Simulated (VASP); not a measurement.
Here is a VASP 6.6.1 calculation.

File INCAR:

```
SYSTEM = Al2O3
PREC = Accurate ; ENCUT = 520
EDIFF = 1E-7 ; ISMEAR = -1
SIGMA = 0.01 ; LREAL = .FALSE.
LASPH = .TRUE. ; NELM = 100
ALGO = Normal ; ISIF = 2
LWAVE = .FALSE. ; LCHARG = .FALSE.
GGA = PE ; NBANDS = 35
```

File KPOINTS:

```
regular mesh
0
G
  7 7 7
  0 0 0
```

File POSCAR:

```
Al2O3
1.0
    2.4039417622      1.3879164235      4.3742070937
   -2.4039417622      1.3879164235      4.3742070937
    0.0000000000     -2.7758328471      4.3742070937
Al O
4 6
Direct
    0.6478877067      0.6478877067      0.6478877067
    0.8521122933      0.8521122933      0.8521122933
    0.1478877067      0.1478877067      0.1478877067
    0.3521122933      0.3521122933      0.3521122933
    0.4438508614      0.0561491386      0.7500000000
    0.9438508614      0.2500000000      0.5561491386
    0.0561491386      0.7500000000      0.4438508614
    0.7500000000      0.4438508614      0.0561491386
    0.2500000000      0.5561491386      0.9438508614
    0.5561491386      0.9438508614      0.2500000000
```

Potentials or basis: VASP PAW PBE potentials, release 64 (Al, O).

Launch:

```sh
$ cat potpaw_PBE.64/Al/POTCAR potpaw_PBE.64/O/POTCAR > POTCAR
$ mpirun -np 1 vasp_std > vasp.out
```

**Question.** What does it give for the band gap on the k mesh?

**Answer.** 5.85 eV.

**Question.** Predict the pressure.

**Answer.** -0.1 GPa.

**Question.** Predict the largest force.

**Answer.** 0.011 eV/Å.

Forces in eV/Å, atoms in the order of the input:
```
Al   0.000  0.000 -0.011
Al   0.000  0.000  0.011
Al   0.000  0.000 -0.011
Al   0.000  0.000  0.011
O   -0.004  0.000  0.000
O   -0.002 -0.003  0.000
O    0.002  0.003  0.000
O    0.002 -0.003  0.000
O   -0.002  0.003  0.000
O    0.004  0.000  0.000
```

A k mesh can miss the band edges.

Timing: the PBE single point behind this (10 atoms in its input) took 2.4 min of wall time on one MPI rank of Intel Xeon Platinum 8259CL (Skylake/Cascade Lake). The host was shared, so the time is rough.
